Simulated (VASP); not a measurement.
ZnS:

```
Zn S
1.0
     3.97429    0.00000    0.00000
    -1.98715    3.44184    0.00000
     0.00000    0.00000    6.01114
Zn S
2 2
Direct
  0.33333 0.66667 0.25000
  0.66667 0.33333 0.75000
  0.66667 0.33333 0.25000
  0.33333 0.66667 0.75000
```

```yaml
Program: VASP 6.6.1
Task: relaxation of cell and atoms
Functional: PBEsol
Potentials_or_basis: VASP PAW PBE potentials, release 64 (Zn, S)
Cutoff: 600 eV
k_mesh: 6 × 6 × 4
Occupations: fermi-dirac, width 0.02 eV
Spin: no spin polarisation
```

At the start: pressure -3.1 GPa; volume 20.56 Å³/atom.

Problem. Where does the relaxation end?

Solution. Over 9 steps the energy falls by 13.4 meV/atom and the volume is 19.19 Å³/atom (-6.7 %); space group P6_3/mmc (No. 194, to 0.1 Å) before and after.

Step by step:
```tsv
step	energy change (eV)	largest force (eV/Å)	pressure (GPa)	volume (Å³)
1	0.0000	0.0000	-3.13	82.23
2	-0.0295	0.0000	1.24	77.53
3	-0.0351	0.0000	-0.09	78.81
4	-0.0412	0.0000	-0.09	78.36
5	-0.0524	0.0000	0.17	76.97
6	-0.0532	0.0000	0.32	76.41
7	-0.0533	0.0000	0.31	76.49
8	-0.0528	0.0000	-0.47	77.16
9	-0.0536	0.0000	0.00	76.75
```

Final structure:
```cif
data_structure
_symmetry_space_group_name_H-M 'P 1'
_symmetry_Int_Tables_number 1
_cell_length_a 3.9501
_cell_length_b 3.9501
_cell_length_c 5.6800
_cell_angle_alpha 90.000
_cell_angle_beta 90.000
_cell_angle_gamma 120.000
_cell_volume 76.75
loop_
_atom_site_label
_atom_site_type_symbol
_atom_site_fract_x
_atom_site_fract_y
_atom_site_fract_z
_atom_site_occupancy
Zn1 Zn 0.33333 0.66667 0.25000 1
Zn2 Zn 0.66667 0.33333 0.75000 1
S1 S 0.66667 0.33333 0.25000 1
S2 S 0.33333 0.66667 0.75000 1
```

Caveat: the PAW data sets were made with another functional, which shifts forces and pressure a little.

Cost: the PBEsol cell relaxation behind this (4 atoms in its input) took 1.8 min on one MPI rank of Intel Xeon 6975P-C (Granite Rapids). Command: `mpirun -np 1 vasp_std > vasp.out`. The host was shared with other jobs, which can slow a run.
